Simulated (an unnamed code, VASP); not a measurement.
## Two plane-wave programs on Ga4Sb3As

```
Ga Sb As
1.0
     4.35871    0.00000    0.00000
     0.00000    8.70221    0.00000
     0.00000    0.00000    6.01199
Ga Sb As
4 3 1
Cartesian
  0.0000 6.6471 0.0536
  2.1794 4.3511 3.0531
  0.0000 2.0551 0.0536
  2.1794 0.0000 2.8582
  2.1794 6.5860 4.5078
  0.0000 4.3511 1.4996
  2.1794 2.1162 4.5078
  0.0000 0.0000 1.5025
```

Alike in both runs: functional PBE; k mesh 4 × 2 × 4; occupations gaussian, width 0.1 eV; no spin polarisation.

The unnamed code relaxed the structure, and its values are those at the end. VASP's run is a single point on that final structure, the one shown.

|  | VASP | unnamed code |
| --- | --- | --- |
| version | VASP 6.6.1 | unnamed code |
| potentials or method | VASP PAW PBE potentials, release 64 (Ga_d, Sb, As) | scalar-relativistic, plane waves, PAW |
| plane-wave cutoff (eV) | 520 | 420 |
| valence electrons in the cell | 72 | 112 |

|  | VASP | unnamed code | unnamed code less VASP |
| --- | --- | --- | --- |
| gap on the k mesh at the Fermi level (eV) | 0.02 | 0.02 | 0.000 |
| least direct gap on the mesh (eV) | 0.02 | 0.02 | 0.000 |
| pressure (GPa) | 0.1 | 0.0 | -0.09 |
| rms of the force components (eV/Å) | 0.009 | 0.008 | -0.0011 |

VASP's potentials hold 72 valence electrons a cell and the unnamed code's 112, so a difference there can come from the potentials and not from the codes.

Neither program's run includes spin-orbit coupling.

Time and hardware:

|  | unnamed code | VASP |
| --- | --- | --- |
| wall time | 61 s | not given |
| run on | 1 thread | 1 core |
| processor | Intel Xeon Platinum 8488C (Sapphire Rapids) | Intel Xeon 8259CL |
| launch command | `dft run input.yaml --threads 1 --pin off --max-ram 2560MiB --backend cpu --events-out ev --progress --plain --runs-dir out` | `mpirun -np 1 vasp_std > vasp.out` |

Each run was timed once on a host shared with other jobs, which can slow it. The unnamed code's time covers its whole relaxation, of 5 steps. The unnamed code was a development build. These times show the scale of the cost.
